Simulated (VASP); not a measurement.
A run of VASP 6.6.1:

INCAR

```
  PREC = Accurate
  ENCUT = 500
  EDIFF = 1E-6
  ISMEAR = 0
  SIGMA = 0.1
  LREAL = False
  LASPH = True
  NELM = 120
  ALGO = Normal
  ISIF = 2
  LWAVE = False
  LCHARG = True
  GGA = PE
  LELF = True
  LVHAR = True
  NBANDS = 66
  GGA_COMPAT = False
```

The input KPOINTS:

```
regular mesh
0
Gamma
  4 4 4
```

The input POSCAR:

```
SnGe7
1.0
   -2.8809375000      2.8809375000      0.0000000000
    2.8809375000      2.8809375000      5.7618750000
    2.8809375000      2.8809375000     -5.7618750000
Sn Ge
1 7
Direct
    0.5000000000      0.0000000000      0.5000000000
    0.0000000000      0.0000000000      0.0000000000
    0.0000000000      0.5000000000      0.5000000000
    0.5000000000      0.5000000000      0.0000000000
    0.5000000000      0.3750000000      0.6250000000
    0.0000000000      0.3750000000      0.1250000000
    0.0000000000      0.8750000000      0.6250000000
    0.5000000000      0.8750000000      0.1250000000
```

Potentials or basis: VASP PAW PBE potentials, release 64 (Sn_d, Ge_d).

The run is started by

```console
$ cat potpaw_PBE.64/Sn_d/POTCAR potpaw_PBE.64/Ge_d/POTCAR > POTCAR
$ mpirun -np 1 vasp_std > vasp.out
```

Hardware: 1 thread of Oxide Virtual Turin-like Processor, on a shared host.

Problem. How long does it take, and how much memory?

Solution. It took 6.5 min on 1 thread of Oxide Virtual Turin-like Processor, on a shared host, peak memory 0.34 GiB. Counts: scf iterations 15, k points 21.
